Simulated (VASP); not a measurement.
# AlAs in VASP: a series of runs

The runs below take AlAs through single point, with PBE+D3(BJ).

Everything below comes from runs of VASP 6.6.1. Logs are shortened: lines on timing, memory, paths and dates and some standing lists are left out, and cuts for length are marked.

## 1. The cell of the first run

The cell holds a slab with vacuum, 4 atoms: a = 4.038 Å, b = 4.038 Å, c = 18.417 Å, α = 90.00°, β = 90.00°, γ = 120.00°.

## 2. Single point, PBE+D3(BJ) (layers slid over each other)

File INCAR:

```
SYSTEM = AlAs
PREC = Accurate ; ENCUT = 400
EDIFF = 1E-6 ; ISMEAR = 0
SIGMA = 0.05 ; LREAL = .False.
LASPH = .True. ; NELM = 120
ALGO = Normal ; ISIF = 2
LWAVE = .False. ; LCHARG = .False.
LDIPOL = .True. ; IDIPOL = 3
DIPOL = 0.5 0.5 0.382 ; GGA = PE
IVDW = 12 ; NBANDS = 16
GGA_COMPAT = .False. ; NELMDL = -8
```

File KPOINTS:

```
Automatic mesh
0
Gamma
  9 9 1
  0 0 0
```

File POSCAR:

```
AlAs
1.0
    4.0381638309      0.0000000000      0.0000000000
   -2.0190819154      3.4971524622      0.0000000000
    0.0000000000      0.0000000000     18.4172773539
Al As
2 2
Direct
    0.3333333333      0.6666666667      0.2692384212
    0.0000000000      1.2222222222      0.5205588844
    0.6666666667      0.3333333333      0.2443357894
    0.3333333333      0.8888888889      0.4956562526
```

Potentials or basis: VASP PAW PBE potentials, release 64 (Al, As).

On the command line:

```sh
> cat potpaw_PBE.64/Al/POTCAR potpaw_PBE.64/As/POTCAR > POTCAR
> mpirun -np 1 vasp_std > vasp.out
```

OUTCAR:

```text
SYSTEM = AlAs
   PREC = Accurate
   ENCUT = 400
   EDIFF = 1E-6
   ISMEAR = 0
   LREAL = .False.
   LASPH = .True.
   NELM = 120
   ISIF = 2
   GGA = PE
   IVDW = 12
   NELMDL = -8
 IVDW          = 12

 ion  position               nearest neighbor table
   1  0.333  0.667  0.269-   3 2.38   3 2.38   3 2.38
   2  0.000  0.222  0.521-   4 2.38   4 2.38   4 2.38
   3  0.667  0.333  0.244-   1 2.38   1 2.38   1 2.38
   4  0.333  0.889  0.496-   2 2.38   2 2.38   2 2.38

  LATTYP: Found a hexagonal cell.
 ALAT       =     4.0381638309
 C/A-ratio  =     4.5608048918

  Lattice vectors:

 A1 = (   4.0381638309,   0.0000000000,   0.0000000000)
 A2 = (  -2.0190819154,   3.4971524622,   0.0000000000)
 A3 = (   0.0000000000,   0.0000000000,  18.4172773539)

Analysis of symmetry for initial positions (statically):
=====================================================================
 Subroutine PRICEL returns:
 Original cell was already a primitive cell.

 Routine SETGRP: Setting up the symmetry group for a
 hexagonal supercell.

 Subroutine GETGRP returns: Found  1 space group operations
 (whereof  1 operations were pure point group operations)
 out of a pool of 24 trial point group operations.

The static configuration has the point symmetry C_1 .

Analysis of symmetry for dynamics (positions and initial velocities):
=====================================================================
 Subroutine PRICEL returns:
 Original cell was already a primitive cell.

 Routine SETGRP: Setting up the symmetry group for a
 hexagonal supercell.

 Subroutine GETGRP returns: Found  1 space group operations
 (whereof  1 operations were pure point group operations)
 out of a pool of 24 trial point group operations.

The dynamic configuration has the point symmetry C_1 .

 Subroutine INISYM returns: Found  1 space group operations
 (whereof  1 operations are pure point group operations),
 and found     1 'primitive' translations

----------------------------------------------------------------------------------------

                                     Primitive cell

  volume of cell :     260.0902

  direct lattice vectors                    reciprocal lattice vectors
     4.038163831  0.000000000  0.000000000     0.247637303  0.142973464  0.000000000
    -2.019081915  3.497152462  0.000000000     0.000000000  0.285946927  0.000000000
     0.000000000  0.000000000 18.417277354     0.000000000  0.000000000  0.054296842

  length of vectors
     4.038163831  4.038163831 18.417277354     0.285946927  0.285946927  0.054296842

  position of ions in fractional coordinates (direct lattice)
     0.333333333  0.666666667  0.269238421
     0.000000000  0.222222222  0.520558884
     0.666666667  0.333333333  0.244335789
     0.333333333  0.888888889  0.495656253

  ion indices of the primitive-cell ions
   primitive index   ion index
                 1           1
                 2           2
                 3           3
                 4           4

----------------------------------------------------------------------------------------

 KPOINTS: Automatic mesh

Automatic generation of k-mesh.
 Grid dimensions read from file:
 generate k-points for:    9    9    1

 Generating k-lattice:

  Cartesian coordinates                     Fractional coordinates (reciprocal lattice)
     0.027515256  0.015885940  0.000000000     0.111111111  0.000000000  0.000000000
     0.000000000  0.031771881  0.000000000     0.000000000  0.111111111  0.000000000
     0.000000000  0.000000000  0.054296842     0.000000000  0.000000000  1.000000000

  Length of vectors
     0.031771881  0.031771881  0.054296842

  Shift w.r.t. Gamma in fractional coordinates (k-lattice)
     0.000000000  0.000000000  0.000000000

 Subroutine IBZKPT returns following result:
 ===========================================

 Found     41 irreducible k-points:

 Following reciprocal coordinates:
            Coordinates               Weight
  0.000000  0.000000  0.000000      1.000000
  0.111111 -0.000000  0.000000      2.000000
  0.000000  0.111111  0.000000      2.000000
 -0.111111  0.111111  0.000000      2.000000
  0.222222 -0.000000  0.000000      2.000000
  0.000000  0.222222  0.000000      2.000000
[... 16 lines left out ...]
  0.333333  0.111111  0.000000      2.000000
 -0.111111  0.444444  0.000000      2.000000
 [... further k-points ...]
   k-points           NKPTS =     41   k-points in BZ     NKDIM =     41   number of bands    NBANDS=     16
   number of dos      NEDOS =    301   number of ions     NIONS =      4
   total plane-waves  NPLWV =  94080
   dimension x,y,z NGX =    28 NGY =   28 NGZ =  120
   dimension x,y,z NGXF=    56 NGYF=   56 NGZF=  240
   ions per type =               2   2
   NGX,Y,Z   is equivalent  to a cutoff of  11.53, 11.53, 10.83 a.u.
   NGXF,Y,Z  is equivalent  to a cutoff of  23.05, 23.05, 21.66 a.u.
 SYSTEM =  AlAs
   PREC   = accura    normal or accurate (medium, high low for compatibility)
   ISTART =      0    job   : 0-new  1-cont  2-samecut
   ICHARG =      2    charge: 1-file 2-atom 10-const
   ISPIN  =      1    spin polarized calculation?
   LNONCOLLINEAR =      F non collinear calculations
   LSORBIT =      F    spin-orbit coupling
   LASPH  =      T    aspherical Exc in radial PAW
   ENCUT  =  400.0 eV  29.40 Ry    5.42 a.u.   6.59  6.59 30.03*2*pi/ulx,y,z
   NELM   =    120;   NELMIN=  2; NELMDL= -8     # of ELM steps
   EDIFF  = 0.1E-05   stopping-criterion for ELM
   LREAL  =      F    real-space projection
   EDIFFG = 0.1E-04   stopping-criterion for IOM
   NSW    =      0    number of steps for IOM
   IBRION =     -1    ionic relax: 0-MD 1-quasi-New 2-CG
   NFREE  =      0    steps in history (QN), initial steepest desc. (CG)
   ISIF   =      2    stress and relaxation
   ISYM   =      2    0-nonsym 1-usesym 2-fastsym
   POTIM  = 0.5000    time-step for ionic-motion
   TEBEG  =    0.0;   TEEND  =   0.0 temperature during run
   PSTRESS=    0.0 pullay stress
   NELECT =      16.0000    total number of electrons
   NUPDOWN=      -1.0000    fix difference up-down
   EMIN   =  10.00;   EMAX   =-10.00  energy-range for DOS
   EFERMI =   0.00;   METHOD = LEGACY
   ISMEAR =     0;   SIGMA  =   0.05  broadening in eV -4-tet -1-fermi 0-gaus
   EFERMI_NEDOS =   21; number of points for ismear=-14 and -15
   IALGO  =     38    algorithm
   IMIX   =      4    mixing-type and parameters
     AMIX     =   0.40;   BMIX     =  1.00
     AMIX_MAG =   1.60;   BMIX_MAG =  1.00
  volume/ion in A,a.u.               =      65.02       438.79
  Fermi-wavevector in a.u.,A,eV,Ry     =   0.646259  1.221253  5.682489  0.417651
  Thomas-Fermi vector in A             =   1.714184
   LORBIT       =      0    0 simple, 1 ext, 2 COOP (PROOUT), +10 PAW based schemes
   GGA     = PE    functional components
   LHFCALC =     F    Hartree Fock is set to
   AEXX    =    0.0000 exact exchange contribution
   IVDW    =    12    specifies the selected vdW correction
   LEPSILON=     F    determine dielectric tensor
   LRPA    =     F    only Hartree local field effects (RPA)
 non-spin polarized calculation
 Gauss-broadening in eV      SIGMA  =   0.05
  energy-cutoff  :      400.00
  volume of cell :      260.09
 maximum number of plane-waves:      4789
   NGX = 13   NGY = 13   NGZ = 61

 number of electron      16.0000000 magnetization

 dipolmoment           0.000000      0.000000     -0.135056 electrons x Angstroem

 Free energy of the ion-electron system (eV)
  ---------------------------------------------------
  ext. energy  EPLUGINS =         0.00000000
  ---------------------------------------------------
  free energy    TOTEN  =       -16.78913290 eV

  energy without entropy =      -16.78913290  energy(sigma->0) =      -16.78913290

 E-fermi :  -1.3564     XC(G=0):  -4.1543

 val. band max:       -1.6194551114   @ k =   0.3333   0.3333   0.0000
 cond. band min:      -0.7174567657   @ k =   0.0000   0.0000   0.0000
 fundamental gap:      0.9019983457
 Fermi energy:        -1.3563866501

 k-point     1 :       0.0000    0.0000    0.0000
  band No.  band energies     occupation
      1     -13.4102      2.00000
      2     -12.4916      2.00000
      3      -4.7245      2.00000
      4      -3.5824      2.00000
      5      -3.0631      2.00000
      6      -3.0598      2.00000
[... 8 lines left out ...]
     15       3.0428      0.00000
     16       3.1571      0.00000

 k-point     2 :       0.1111   -0.0000    0.0000
  band No.  band energies     occupation
      1     -13.3111      2.00000
      2     -12.3924      2.00000
      3      -4.6814      2.00000
      4      -3.9688      2.00000
      5      -3.5004      2.00000
      6      -3.2341      2.00000
[... 8 lines left out ...]
     15       3.0302      0.00000
     16       3.2082      0.00000

 k-point     3 :       0.0000    0.1111    0.0000
  band No.  band energies     occupation
      1     -13.3111      2.00000
      2     -12.3924      2.00000
      3      -4.6806      2.00000
      4      -3.9712      2.00000
      5      -3.4992      2.00000
      6      -3.2341      2.00000
[... 8 lines left out ...]
     15       3.0654      0.00000
     16       3.1811      0.00000

 k-point     4 :      -0.1111    0.1111    0.0000
  band No.  band energies     occupation
      1     -13.3111      2.00000
      2     -12.3924      2.00000
      3      -4.6795      2.00000
      4      -3.9771      2.00000
      5      -3.4966      2.00000
      6      -3.2319      2.00000
[... 8 lines left out ...]
     15       2.9902      0.00000
     16       3.2403      0.00000

 k-point     5 :       0.2222   -0.0000    0.0000
  band No.  band energies     occupation
      1     -13.0333      2.00000
      2     -12.1144      2.00000
      3      -5.5593      2.00000
      4      -4.6826      2.00000
      5      -4.0602      2.00000
      6      -3.6008      2.00000
[... 8 lines left out ...]
     15       3.7776      0.00000
     16       3.8083      0.00000

 k-point     6 :       0.0000    0.2222    0.0000
  band No.  band energies     occupation
      1     -13.0332      2.00000
      2     -12.1144      2.00000
      3      -5.5605      2.00000
      4      -4.6798      2.00000
      5      -4.0616      2.00000
      6      -3.6010      2.00000
[... 8 lines left out ...]
     15       3.7778      0.00000
     16       3.8320      0.00000
[... 267 lines left out ...]
 k-point    21 :       0.1111    0.2222    0.0000
  band No.  band energies     occupation
      1     -12.7875      2.00000
      2     -11.8684      2.00000
      3      -6.2862      2.00000
      4      -5.3816      2.00000
      5      -4.1550      2.00000
      6      -3.7692      2.00000
[... 8 lines left out ...]
     15       3.7130      0.00000
     16       4.1443      0.00000

 k-point    22 :       0.3333   -0.1111    0.0000
  band No.  band energies     occupation
      1     -12.7875      2.00000
      2     -11.8682      2.00000
      3      -6.2865      2.00000
      4      -5.3835      2.00000
      5      -4.1516      2.00000
      6      -3.7760      2.00000
[... 8 lines left out ...]
     15       3.6750      0.00000
     16       4.2047      0.00000

 k-point    23 :       0.3333    0.1111    0.0000
  band No.  band energies     occupation
      1     -12.4240      2.00000
      2     -11.5043      2.00000
      3      -7.2181      2.00000
      4      -6.3105      2.00000
      5      -4.5242      2.00000
      6      -3.6124      2.00000
[... 8 lines left out ...]
     15       4.5365      0.00000
     16       4.7831      0.00000

 k-point    24 :      -0.1111    0.4444    0.0000
  band No.  band energies     occupation
      1     -12.4236      2.00000
      2     -11.5044      2.00000
      3      -7.2204      2.00000
      4      -6.3103      2.00000
      5      -4.5224      2.00000
      6      -3.6097      2.00000
[... 8 lines left out ...]
     15       4.5384      0.00000
     16       4.8670      0.00000

 [... further k-points ...]

------------------------ aborting loop because EDIFF is reached ----------------------------------------

 vacuum level on the upper side and lower side of the slab       (xc-potential included)        -0.932         0.676

 Edisp (eV)   -0.66646

 E8    (eV) :    -0.2973

  FORCE on cell =-STRESS in cart. coord.  units (eV):
  Direction    XX          YY          ZZ          XY          YZ          ZX
  --------------------------------------------------------------------------------------
  -------------------------------------------------------------------------------------
  Total       0.05407     0.08859    -0.65871     0.03533    -0.13051     0.01483
  in kB       0.33309     0.54569    -4.05773     0.21766    -0.80393     0.09135
  external pressure =       -1.06 kB  Pullay stress =        0.00 kB

 VOLUME and BASIS-vectors are now :
 -----------------------------------------------------------------------------
  energy-cutoff  :      400.00
  volume of cell :      260.09
      direct lattice vectors                 reciprocal lattice vectors
     4.038163831  0.000000000  0.000000000     0.247637303  0.142973464  0.000000000
    -2.019081915  3.497152462  0.000000000     0.000000000  0.285946927  0.000000000
     0.000000000  0.000000000 18.417277354     0.000000000  0.000000000  0.054296842

 POSITION                                       TOTAL-FORCE (eV/Angst)
 -----------------------------------------------------------------------------------
     -0.00000      2.33143      4.95864        -0.010019      0.008330      0.121885
     -0.44868      0.77714      9.58728        -0.007204      0.013917     -0.040477
      2.01908      1.16572      4.50000         0.005148      0.022050      0.024437
     -0.44868      3.10858      9.12864         0.012076     -0.044297     -0.105846
 -----------------------------------------------------------------------------------
    total drift:                               -0.000009      0.000057      0.000024

  FREE ENERGIE OF THE ION-ELECTRON SYSTEM (eV)
  ---------------------------------------------------
  free  energy   TOTEN  =       -17.4555974646 eV

  energy  without entropy=      -17.4555974646  energy(sigma->0) =      -17.45559746

 vacuum level on the upper side and lower side of the slab         2.244         3.974
```

Wall time 3.3 min (1 thread of Intel Xeon 8481C, shared host); peak memory 0.35 GiB.

What came out:

```yaml
Free_energy: -17.4556 eV
Largest_force: 0.123 eV/Å
Band_gap_on_the_k_mesh: 0.90 eV (least direct gap 1.21 eV)
Dispersion_energy_per_atom: -0.167 eV
```

Forces on the atoms (eV/Å):
```
Al  -0.010  0.008  0.122
Al  -0.007  0.014 -0.040
As   0.005  0.022  0.024
As   0.012 -0.044 -0.106
```

Levels at points of the mesh, in eV from the valence-band top:
| k point | band 5 | band 6 | band 7 | band 8 | band 9 | band 10 | band 11 | band 12 |
| --- | --- | --- | --- | --- | --- | --- | --- | --- |
| (0.00, 0.00, 0.00) | -1.44 | -1.44 | -0.53 | -0.53 | 0.90 | 1.86 | 2.84 | 3.87 |

Caveat: the cell differs from its parent crystal (layers slid over each other).

## 3. Single point, PBE+D3(BJ) (layers slid over each other)

File INCAR:

```
SYSTEM = AlAs
PREC     = Accurate       ! precision mode
ENCUT    = 400            ! plane-wave cutoff, eV
EDIFF    = 1E-6           ! SCF threshold, eV
ISMEAR   = 0              ! smearing method
SIGMA    = 0.05           ! smearing width, eV
LREAL    = .FALSE.        ! projectors in reciprocal space
LASPH    = .TRUE.         ! aspherical terms in the spheres
NELM     = 120            ! most SCF steps
ALGO     = Normal         ! electronic algorithm
ISIF     = 2              ! what is computed and relaxed
LWAVE    = .FALSE.        ! write WAVECAR
LCHARG   = .FALSE.        ! write CHGCAR
LDIPOL   = .TRUE.       
IDIPOL   = 3            
DIPOL    = 0.5 0.5 0.382
GGA      = PE             ! functional
IVDW     = 12             ! dispersion correction
NBANDS   = 16             ! bands
GGA_COMPAT= .FALSE.      
NELMDL   = -8
```

File KPOINTS:

```
Automatic mesh
0
G
  9 9 1
  0 0 0
```

File POSCAR:

```
AlAs
1.0
    4.0381638309      0.0000000000      0.0000000000
   -2.0190819154      3.4971524622      0.0000000000
    0.0000000000      0.0000000000     18.4172773539
Al As
2 2
Direct
    0.3333333333      0.6666666667      0.2692384212
    0.4444444444      1.1111111111      0.5205588844
    0.6666666667      0.3333333333      0.2443357894
    0.7777777778      0.7777777778      0.4956562526
```

Potentials or basis: VASP PAW PBE potentials, release 64 (Al, As).

On the command line:

```sh
> cat potpaw_PBE.64/Al/POTCAR potpaw_PBE.64/As/POTCAR > POTCAR
> mpirun -np 1 vasp_std > vasp.out
```

Wall time 3.4 min (1 thread of Intel Xeon (Emerald Rapids), shared host); peak memory 0.35 GiB.

The run converged. Its results:

* Free energy: -17.4453 eV
* Largest force: 0.097 eV/Å
* Band gap on the k mesh: 1.02 eV (least direct gap 1.34 eV)
* Dispersion energy per atom: -0.167 eV

Forces on the atoms (eV/Å):
```
Al   0.010  0.011  0.096
Al   0.009  0.002 -0.042
As   0.003 -0.025  0.029
As  -0.021  0.012 -0.083
```

Levels at points of the mesh, in eV from the valence-band top:
| k point | band 5 | band 6 | band 7 | band 8 | band 9 | band 10 | band 11 | band 12 |
| --- | --- | --- | --- | --- | --- | --- | --- | --- |
| (0.00, 0.00, 0.00) | -1.31 | -1.31 | -0.52 | -0.52 | 1.02 | 1.88 | 2.97 | 3.99 |

Caveat: the cell differs from its parent crystal (layers slid over each other).
